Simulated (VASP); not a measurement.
# AlHF2 (P-3m1) in VASP: a series of runs, part 2 of 2

VASP 6.6.1.

### Step 5. Relaxation of cell and atoms, PBE

This run uses another cell than the first one, of 8.97 Å³/atom.

The input, INCAR:

```
SYSTEM = AlHF2
PREC = Accurate
ENCUT = 600
EDIFF = 1E-7
ISMEAR = 0
SIGMA = 0.1
LREAL = .FALSE.
LASPH = .TRUE.
NELM = 120
ALGO = Normal
ISIF = 3
LWAVE = .FALSE.
LCHARG = .FALSE.
GGA = PE
IBRION = 2
NSW = 90
EDIFFG = -0.04
GGA_COMPAT = .FALSE.
NELMIN = 4
```

The input, KPOINTS:

```
Automatic mesh
0
G
  6 6 6
  0 0 0
```

The input, POSCAR:

```
AlHF2
1.0
    3.5122226394      0.0000000000      0.0000000000
   -1.7561113197      3.0416740294      0.0000000000
    0.0000000000      0.0000000000      3.3581789499
Al H F
1 1 2
Direct
    0.0000000000      0.0000000000      0.0000000000
    0.0000000000      0.0000000000      0.5000000000
    0.3333333333      0.6666666667      0.1482008208
    0.6666666667      0.3333333333      0.8517991792
```

Potentials or basis: VASP PAW PBE potentials, release 64 (Al, H, F).

Started as:

```console
$ cat potpaw_PBE.64/Al/POTCAR potpaw_PBE.64/H/POTCAR potpaw_PBE.64/F/POTCAR > POTCAR
$ mpirun -np 1 vasp_std > vasp.out
```

OUTCAR:

```text
SYSTEM = AlHF2
   PREC = Accurate
   ENCUT = 600
   EDIFF = 1E-7
   ISMEAR = 0
   LREAL = .FALSE.
   LASPH = .TRUE.
   NELM = 120
   ISIF = 3
   GGA = PE
   IBRION = 2
   NSW = 90
   EDIFFG = -0.04
   NELMIN = 4

 ion  position               nearest neighbor table
   1  0.000  0.000  0.000-   2 1.68   2 1.68   4 2.09   3 2.09   3 2.09   4 2.09   4 2.09   3 2.09

   2  0.000  0.000  0.500-   1 1.68   1 1.68
   3  0.333  0.667  0.148-   1 2.09   1 2.09   1 2.09
   4  0.667  0.333  0.852-   1 2.09   1 2.09   1 2.09

  LATTYP: Found a hexagonal cell.
 ALAT       =     3.5122226394
 C/A-ratio  =     0.9561406820

  Lattice vectors:

 A1 = (   3.5122226394,   0.0000000000,   0.0000000000)
 A2 = (  -1.7561113197,   3.0416740294,   0.0000000000)
 A3 = (   0.0000000000,   0.0000000000,   3.3581789499)

Analysis of symmetry for initial positions (statically):
=====================================================================
 Subroutine PRICEL returns:
 Original cell was already a primitive cell.

 Routine SETGRP: Setting up the symmetry group for a
 hexagonal supercell.

 Subroutine GETGRP returns: Found 12 space group operations
 (whereof 12 operations were pure point group operations)
 out of a pool of 24 trial point group operations.

The static configuration has the point symmetry D_3d.

Analysis of symmetry for dynamics (positions and initial velocities):
=====================================================================
 Subroutine PRICEL returns:
 Original cell was already a primitive cell.

 Routine SETGRP: Setting up the symmetry group for a
 hexagonal supercell.

 Subroutine GETGRP returns: Found 12 space group operations
 (whereof 12 operations were pure point group operations)
 out of a pool of 24 trial point group operations.

The dynamic configuration has the point symmetry D_3d.

 Subroutine INISYM returns: Found 12 space group operations
 (whereof 12 operations are pure point group operations),
 and found     1 'primitive' translations

----------------------------------------------------------------------------------------

                                     Primitive cell

  volume of cell :      35.8755

  direct lattice vectors                    reciprocal lattice vectors
     3.512222639  0.000000000  0.000000000     0.284719991  0.164383164  0.000000000
    -1.756111320  3.041674029  0.000000000     0.000000000  0.328766327  0.000000000
     0.000000000  0.000000000  3.358178950     0.000000000  0.000000000  0.297780438

  length of vectors
     3.512222639  3.512222639  3.358178950     0.328766327  0.328766327  0.297780438

  position of ions in fractional coordinates (direct lattice)
     0.000000000  0.000000000  0.000000000
     0.000000000  0.000000000  0.500000000
     0.333333333  0.666666667  0.148200821
     0.666666667  0.333333333  0.851799179

  ion indices of the primitive-cell ions
   primitive index   ion index
                 1           1
                 2           2
                 3           3
                 4           4

----------------------------------------------------------------------------------------

 KPOINTS: Automatic mesh

[... 52 lines left out ...]
   dimension x,y,z NGX =    28 NGY =   28 NGZ =   28
   dimension x,y,z NGXF=    56 NGYF=   56 NGZF=   56
   ions per type =               1   1   2
   NGX,Y,Z   is equivalent  to a cutoff of  13.25, 13.25, 13.86 a.u.
   NGXF,Y,Z  is equivalent  to a cutoff of  26.51, 26.51, 27.72 a.u.
 SYSTEM =  AlHF2
   PREC   = accura    normal or accurate (medium, high low for compatibility)
   ISTART =      0    job   : 0-new  1-cont  2-samecut
   ICHARG =      2    charge: 1-file 2-atom 10-const
   ISPIN  =      1    spin polarized calculation?
   LNONCOLLINEAR =      F non collinear calculations
   LSORBIT =      F    spin-orbit coupling
   LASPH  =      T    aspherical Exc in radial PAW
   ENCUT  =  600.0 eV  44.10 Ry    6.64 a.u.   7.01  7.01  6.71*2*pi/ulx,y,z
   NELM   =    120;   NELMIN=  4; NELMDL= -5     # of ELM steps
   EDIFF  = 0.1E-06   stopping-criterion for ELM
   LREAL  =      F    real-space projection
   EDIFFG = -.4E-01   stopping-criterion for IOM
   NSW    =     90    number of steps for IOM
   IBRION =      2    ionic relax: 0-MD 1-quasi-New 2-CG
   NFREE  =      1    steps in history (QN), initial steepest desc. (CG)
   ISIF   =      3    stress and relaxation
   ISYM   =      2    0-nonsym 1-usesym 2-fastsym
   POTIM  = 0.5000    time-step for ionic-motion
   TEBEG  =    0.0;   TEEND  =   0.0 temperature during run
   PSTRESS=    0.0 pullay stress
   NELECT =      18.0000    total number of electrons
   NUPDOWN=      -1.0000    fix difference up-down
   EMIN   =  10.00;   EMAX   =-10.00  energy-range for DOS
   EFERMI =   0.00;   METHOD = LEGACY
   ISMEAR =     0;   SIGMA  =   0.10  broadening in eV -4-tet -1-fermi 0-gaus
   EFERMI_NEDOS =   21; number of points for ismear=-14 and -15
   IALGO  =     38    algorithm
   IMIX   =      4    mixing-type and parameters
     AMIX     =   0.40;   BMIX     =  1.00
     AMIX_MAG =   1.60;   BMIX_MAG =  1.00
  volume/ion in A,a.u.               =       8.97        60.53
  Fermi-wavevector in a.u.,A,eV,Ry     =   1.300867  2.458282 23.024518  1.692254
  Thomas-Fermi vector in A             =   2.432038
   LORBIT       =      0    0 simple, 1 ext, 2 COOP (PROOUT), +10 PAW based schemes
   GGA     = PE    functional components
   LHFCALC =     F    Hartree Fock is set to
   AEXX    =    0.0000 exact exchange contribution
   IVDW    =     0    specifies the selected vdW correction
   LEPSILON=     F    determine dielectric tensor
   LRPA    =     F    only Hartree local field effects (RPA)
 conjugate gradient relaxation of ions
 non-spin polarized calculation
 Gauss-broadening in eV      SIGMA  =   0.10
  energy-cutoff  :      600.00
  volume of cell :       35.88
 maximum number of plane-waves:      1212
   NGX = 13   NGY = 13   NGZ = 13

 number of electron      17.9999992 magnetization

 Free energy of the ion-electron system (eV)
  ---------------------------------------------------
  ext. energy  EPLUGINS =         0.00000000
  ---------------------------------------------------
  free energy    TOTEN  =       -18.45128536 eV

  energy without entropy =      -18.45128536  energy(sigma->0) =      -18.45128536

 E-fermi :   2.7126     XC(G=0): -10.1713

 val. band max:        2.2908210239   @ k =   0.3333   0.3333   0.5000
 cond. band min:       5.9029126535   @ k =   0.0000   0.0000   0.5000
 fundamental gap:      3.6120916296
 Fermi energy:         2.7125708003

 k-point     1 :       0.0000    0.0000    0.0000
  band No.  band energies     occupation
      1     -20.8172      2.00000
      2     -18.7648      2.00000
      3      -2.4424      2.00000
      4      -2.4424      2.00000
      5      -1.5622      2.00000
      6      -0.7441      2.00000
      7      -0.7441      2.00000
      8      -0.4381      2.00000
      9      -0.2735      2.00000
     10      11.0865      0.00000
     11      12.2544      0.00000
     12      12.8707      0.00000
     13      12.8707      0.00000
[... 354 lines left out ...]
  band No.  band energies     occupation
      1     -20.3466      2.00000
      2     -19.1301      2.00000
      3      -3.6812      2.00000
      4      -3.1723      2.00000
      5      -1.9408      2.00000
      6      -1.1810      2.00000
      7      -0.2119      2.00000
      8       0.0679      2.00000
      9       1.7193      2.00000
     10       7.9601      0.00000
     11      12.0158      0.00000
     12      14.0292      0.00000
     13      14.5244      0.00000

 [... further k-points ...]

------------------------ aborting loop because EDIFF is reached ----------------------------------------

  FORCE on cell =-STRESS in cart. coord.  units (eV):
  Direction    XX          YY          ZZ          XY          YZ          ZX
  --------------------------------------------------------------------------------------
  -------------------------------------------------------------------------------------
  Total       -0.0604994     -0.0604994     -0.1324089     -0.0000000     -0.0000000      0.0000000
  in kB       -2.7018608     -2.7018608     -5.9132921     -0.0000000     -0.0000000      0.0000000
  external PRESSURE =      -3.7723379 kB  Pullay stress =       0.0000000 kB

 VOLUME and BASIS-vectors are now :
 -----------------------------------------------------------------------------
  energy-cutoff  :      600.00
  volume of cell :       35.88
      direct lattice vectors                 reciprocal lattice vectors
     3.512222639  0.000000000  0.000000000     0.284719991  0.164383164  0.000000000
    -1.756111320  3.041674029  0.000000000     0.000000000  0.328766327  0.000000000
     0.000000000  0.000000000  3.358178950     0.000000000  0.000000000  0.297780438

 POSITION                                       TOTAL-FORCE (eV/Angst)
 -----------------------------------------------------------------------------------
      0.00000      0.00000      0.00000         0.000000     -0.000000      0.000000
      0.00000      0.00000      1.67909         0.000000     -0.000000      0.000000
     -0.00000      2.02778      0.49768         0.000000      0.000000     -0.004421
      1.75611      1.01389      2.86049        -0.000000      0.000000      0.004421
 -----------------------------------------------------------------------------------
    total drift:                                0.000000     -0.000000      0.000000

  FREE ENERGIE OF THE ION-ELECTRON SYSTEM (eV)
  ---------------------------------------------------
  free  energy   TOTEN  =       -18.4512853555 eV

  energy  without entropy=      -18.4512853555  energy(sigma->0) =      -18.45128536

 reached required accuracy - stopping structural energy minimisation
```

OSZICAR:

```text
N       E                     dE             d eps       ncg     rms          rms(c)
DAV:   1     0.917382861793E+02    0.91738E+02   -0.10763E+04   900   0.142E+03
DAV:   2    -0.159611714916E+02   -0.10770E+03   -0.10129E+03  1047   0.290E+02
DAV:   3    -0.198891658643E+02   -0.39280E+01   -0.39181E+01  1104   0.602E+01
DAV:   4    -0.199133935940E+02   -0.24228E-01   -0.24226E-01   999   0.521E+00
DAV:   5    -0.199136251140E+02   -0.23152E-03   -0.23152E-03  1069   0.515E-01    0.760E+00
DAV:   6    -0.185767419768E+02    0.13369E+01   -0.38484E+00   989   0.199E+01    0.296E+00
DAV:   7    -0.184683536871E+02    0.10839E+00   -0.15283E-01   989   0.308E+00    0.149E+00
DAV:   8    -0.184496354559E+02    0.18718E-01   -0.13213E-01  1039   0.279E+00    0.330E-01
DAV:   9    -0.184505973741E+02   -0.96192E-03   -0.65248E-03  1034   0.693E-01    0.167E-01
DAV:  10    -0.184512718032E+02   -0.67443E-03   -0.77070E-04  1054   0.273E-01    0.381E-02
DAV:  11    -0.184512838196E+02   -0.12016E-04   -0.12885E-04  1029   0.128E-01    0.202E-02
DAV:  12    -0.184512852947E+02   -0.14751E-05   -0.23700E-05  1049   0.506E-02    0.185E-03
DAV:  13    -0.184512854049E+02   -0.11017E-06   -0.51156E-07  1089   0.776E-03    0.788E-04
DAV:  14    -0.184512853555E+02    0.49347E-07   -0.40221E-08   692   0.195E-03
   1 F= -.18451285E+02 E0= -.18451285E+02  d E =-.184513E+02
```

CONTCAR:

```text
AlHF2
   1.00000000000000
     3.5122226394000000    0.0000000000000000    0.0000000000000000
    -1.7561113197000000    3.0416740294000002    0.0000000000000000
     0.0000000000000000    0.0000000000000000    3.3581789499000001
  Al              H               F
     1     1     2
Direct
     0.0000000000000000    0.0000000000000000    0.0000000000000000
     0.0000000000000000    0.0000000000000000    0.5000000000000000
     0.3333333332999970    0.6666666667000030    0.1482008207999996
     0.6666666667000030    0.3333333332999970    0.8517991792000004

  0.00000000E+00  0.00000000E+00  0.00000000E+00
  0.00000000E+00  0.00000000E+00  0.00000000E+00
  0.00000000E+00  0.00000000E+00  0.00000000E+00
  0.00000000E+00  0.00000000E+00  0.00000000E+00
```

It took 16 s on 1 thread of Intel Xeon 8259CL, shared host; peak memory 0.16 GiB.

Results:

```yaml
Free_energy: -18.4513 eV
Pressure_after_relaxing: -0.4 GPa
Largest_force_after_relaxing: 0.004 eV/Å
Band_gap_on_the_k_mesh: 3.61 eV (least direct gap 3.69 eV)
```

Forces on the atoms (eV/Å):
```
Al   0.000  0.000  0.000
H    0.000  0.000  0.000
F    0.000  0.000 -0.004
F    0.000  0.000  0.004
```

Stress tensor (GPa, compression positive):
```
-0.27  0.00  0.00
 0.00 -0.27  0.00
 0.00  0.00 -0.59
```

Final structure:
```xyz
4
Lattice="3.5122 0.0000 0.0000 -1.7561 3.0417 0.0000 0.0000 0.0000 3.3582" Properties=species:S:1:pos:R:3 pbc="T T T"
Al    0.0000    0.0000    0.0000
H     0.0000    0.0000    1.6791
F     0.0000    2.0278    0.4977
F     1.7561    1.0139    2.8605
```

Levels at points of the mesh, in eV from the valence-band top:
| k point | band 5 | band 6 | band 7 | band 8 | band 9 | band 10 | band 11 | band 12 | band 13 |
| --- | --- | --- | --- | --- | --- | --- | --- | --- | --- |
| (0.00, 0.00, 0.00) | -3.85 | -3.03 | -3.03 | -2.73 | -2.56 | 8.80 | 9.96 | 10.58 | 10.58 |
| (0.50, 0.00, 0.00) | -3.98 | -2.84 | -2.24 | -2.13 | -0.31 | 7.65 | 9.75 | 10.64 | 11.95 |
| (0.00, 0.00, 0.50) | -4.58 | -3.11 | -3.02 | -3.02 | -0.08 | 3.61 | 11.55 | 11.55 | 12.85 |
| (0.50, 0.00, 0.50) | -5.25 | -2.92 | -2.49 | -2.09 | -0.68 | 5.88 | 10.31 | 11.09 | 12.42 |

Caveat: the relaxation stopped at its first step, so nothing moved. A k mesh can miss the band edges.

### Step 6. Single point, PBE, collinear spin

This run uses another cell than the first one, of 8.97 Å³/atom.

The input, INCAR:

```
SYSTEM = AlHF2
ALGO = Normal
EDIFF = 1E-6
ENCUT = 600
GGA = PE
GGA_COMPAT = .False.
ISIF = 2
ISMEAR = 0
ISPIN = 2
LASPH = .True.
LCHARG = .False.
LORBIT = 11
LREAL = .False.
LWAVE = .False.
MAGMOM = 0 0 1 1
NBANDS = 21
NELM = 200
PREC = Accurate
SIGMA = 0.1
```

The input, KPOINTS:

```
k-points
0
Gamma
  6 6 4
  0 0 0
```

POSCAR is that of step 5.

Potentials or basis: VASP PAW PBE potentials, release 64 (Al, H, F).

Started as:

```console
$ cat potpaw_PBE.64/Al/POTCAR potpaw_PBE.64/H/POTCAR potpaw_PBE.64/F/POTCAR > POTCAR
$ mpirun -np 1 vasp_std > vasp.out
```

OUTCAR:

```text
SYSTEM = AlHF2
   EDIFF = 1E-6
   ENCUT = 600
   GGA = PE
   ISIF = 2
   ISMEAR = 0
   ISPIN = 2
   LASPH = .True.
   LORBIT = 11
   LREAL = .False.
   NELM = 200
   PREC = Accurate

 ion  position               nearest neighbor table
   1  0.000  0.000  0.000-   2 1.68   2 1.68   4 2.09   3 2.09   3 2.09   4 2.09   4 2.09   3 2.09

   2  0.000  0.000  0.500-   1 1.68   1 1.68
   3  0.333  0.667  0.148-   1 2.09   1 2.09   1 2.09
   4  0.667  0.333  0.852-   1 2.09   1 2.09   1 2.09

  LATTYP: Found a hexagonal cell.
 ALAT       =     3.5122226394
 C/A-ratio  =     0.9561406820

  Lattice vectors:

 A1 = (   3.5122226394,   0.0000000000,   0.0000000000)
 A2 = (  -1.7561113197,   3.0416740294,   0.0000000000)
 A3 = (   0.0000000000,   0.0000000000,   3.3581789499)

Analysis of symmetry for initial positions (statically):
[... 1357 lines left out ...]

  FORCE on cell =-STRESS in cart. coord.  units (eV):
  Direction    XX          YY          ZZ          XY          YZ          ZX
  --------------------------------------------------------------------------------------
  -------------------------------------------------------------------------------------
  Total       -0.0577733     -0.0577733     -0.1306760      0.0000000      0.0000000      0.0000000
  in kB       -2.5801139     -2.5801139     -5.8359002      0.0000000      0.0000000      0.0000000
  external PRESSURE =      -3.6653760 kB  Pullay stress =       0.0000000 kB

 VOLUME and BASIS-vectors are now :
 -----------------------------------------------------------------------------
  energy-cutoff  :      600.00
  volume of cell :       35.88
      direct lattice vectors                 reciprocal lattice vectors
     3.512222639  0.000000000  0.000000000     0.284719991  0.164383164  0.000000000
    -1.756111320  3.041674029  0.000000000     0.000000000  0.328766327  0.000000000
     0.000000000  0.000000000  3.358178950     0.000000000  0.000000000  0.297780438

 POSITION                                       TOTAL-FORCE (eV/Angst)
 -----------------------------------------------------------------------------------
      0.00000      0.00000      0.00000        -0.000000      0.000000      0.000000
      0.00000      0.00000      1.67909        -0.000000      0.000000      0.000000
     -0.00000      2.02778      0.49768         0.000000      0.000000     -0.004492
      1.75611      1.01389      2.86049        -0.000000     -0.000000      0.004492
 -----------------------------------------------------------------------------------
    total drift:                                0.000000     -0.000000      0.000000

  FREE ENERGIE OF THE ION-ELECTRON SYSTEM (eV)
  ---------------------------------------------------
  free  energy   TOTEN  =       -18.4509051922 eV

  energy  without entropy=      -18.4509051921  energy(sigma->0) =      -18.45090519

 total charge

# of ion       s       p       d       tot
------------------------------------------
    1        0.289   0.281   0.000   0.570
    2        0.634   0.004   0.000   0.639
    3        1.739   4.391   0.000   6.130
    4        1.739   4.391   0.000   6.130
--------------------------------------------------
tot          4.402   9.067   0.000  13.469

 magnetization (x)

# of ion       s       p       d       tot
------------------------------------------
    1       -0.000  -0.000   0.000  -0.000
    2       -0.000  -0.000   0.000  -0.000
    3       -0.000   0.000   0.000   0.000
    4       -0.000   0.000   0.000   0.000
--------------------------------------------------
tot         -0.000   0.000   0.000  -0.000
```

Run time: 36 s. Hardware: 1 thread of Intel Xeon 8259CL, shared host; peak memory 0.18 GiB.

What came out:

- Free energy: -18.4509 eV
- Pressure: -0.4 GPa
- Largest force: 0.004 eV/Å
- Band gap on the k mesh: 3.61 eV (least direct gap 3.69 eV)
- Net moment: 0.00 μB per cell
- Valence electrons inside the program's atomic spheres: Al 0.57; H 0.64; F 6.13

Forces on the atoms (eV/Å):
```
Al   0.000  0.000  0.000
H    0.000  0.000  0.000
F    0.000  0.000 -0.004
F    0.000  0.000  0.004
```

Caveat: the k points lie up to 0.47 Å⁻¹ apart.

### Step 7. Overview

| task | level | potentials or basis | spin | cell | k mesh | smearing | gap on the mesh (eV) | pressure (GPa) | largest force (eV/Å) |
| --- | --- | --- | --- | --- | --- | --- | --- | --- | --- |
| single point | PBE | VASP PAW PBE potentials, release 64 (Al, H, F) | off | a = 3.004, b = 3.004, c = 5.349 Å, angles 90.0, 90.0, 120.0°, 4 atoms, atomic positions A | 6 × 6 × 4 | gaussian 0.1 eV | none | -1.7 | 1.89 |
| single point | PBE | VASP PAW PBE potentials, release 64 (Al, H, F) | off | a = 3.512, b = 3.512, c = 3.358 Å, angles 90.0, 90.0, 120.0°, 4 atoms, atomic positions B | 6 × 6 × 6 | gaussian 0.1 eV | 3.61 | -0.4 | - |
| single point | LDA | VASP PAW LDA potentials, release 64 (Al, H, F) | off | a = 3.513, b = 3.513, c = 3.358 Å, angles 90.0, 90.0, 120.0°, 4 atoms, atomic positions B | 6 × 6 × 8 | gaussian 0.02 eV | 3.37 | -8.2 | 0.22 |
| relaxation of cell and atoms | PBE | VASP PAW PBE potentials, release 64 (Al, H, F) | off | relaxed from a = 3.512, b = 3.512, c = 3.358 Å, angles 90.0, 90.0, 120.0°, 4 atoms, atomic positions B | 6 × 6 × 6 | gaussian 0.1 eV | 3.61 | -0.4 | - |
| single point | PBE | VASP PAW PBE potentials, release 64 (Al, H, F) | collinear | a = 3.512, b = 3.512, c = 3.358 Å, angles 90.0, 90.0, 120.0°, 4 atoms, atomic positions B | 6 × 6 × 4 | gaussian 0.1 eV | 3.61 | -0.4 | - |

Alike in all rows: cutoff (eV) 600.

Caveats: some runs use coarse meshes; forces of over 1 eV/Å act on the atoms, so gaps and moduli don't describe the material at rest (at least some runs); the cell stands under tension (at least some runs); the relaxation stopped at its first step, so nothing moved (at least some runs).

Total energies depend on the potentials used, so only differences within one code and one set of settings carry meaning.

The gap in the log of VASP goes by the Fermi energy; the results here count the filled bands.